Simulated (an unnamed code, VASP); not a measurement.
# One calculation of BN, two programs

```
B N
1.0
     0.00000    1.80480    1.80480
     1.80480    0.00000    1.80480
     1.80480    1.80480    0.00000
B N
1 1
Cartesian
  0.0000 0.0000 0.0000
  0.9024 0.9024 0.9024
```

Alike in both runs: functional r2SCAN; k mesh 15 × 15 × 15; occupations fermi-dirac, width 0.08 eV; no spin polarisation.

The unnamed code relaxed the structure, and its values are those at the end. VASP's run is a single point on that final structure, the one shown.

|  | VASP | unnamed code |
| --- | --- | --- |
| version | VASP 6.6.1 | unnamed code |
| potentials or method | VASP PAW PBE potentials, release 64 (B_h, N_h) | PAW with the unnamed code's default frozen-core files, scalar-relativistic |
| plane-wave cutoff (eV) | 1460 | 500 |
| valence electrons in the cell | 8 | 8 |

|  | VASP | unnamed code | unnamed code less VASP |
| --- | --- | --- | --- |
| pressure (GPa) | -0.4 | 0.0 | +0.47 |

VASP's potentials were made for PBE, not for r2SCAN.

Time and hardware:

|  | unnamed code | VASP |
| --- | --- | --- |
| wall time | 54 s | not given |
| run on | 1 thread | 1 core |
| processor | Intel Xeon at 2.5 GHz (Skylake/Cascade Lake) | Intel Xeon 6975P-C (Granite Rapids) |
| launch command | `dft run input.yaml --threads 1 --pin off --max-ram 2048MiB --backend cpu --events-out ev --progress --plain --runs-dir out` | `mpirun -np 1 vasp_std > vasp.out` |

Each run was timed once on a shared host, so it is rough. The unnamed code's time covers its whole relaxation, of 7 steps. The unnamed code was a development build.
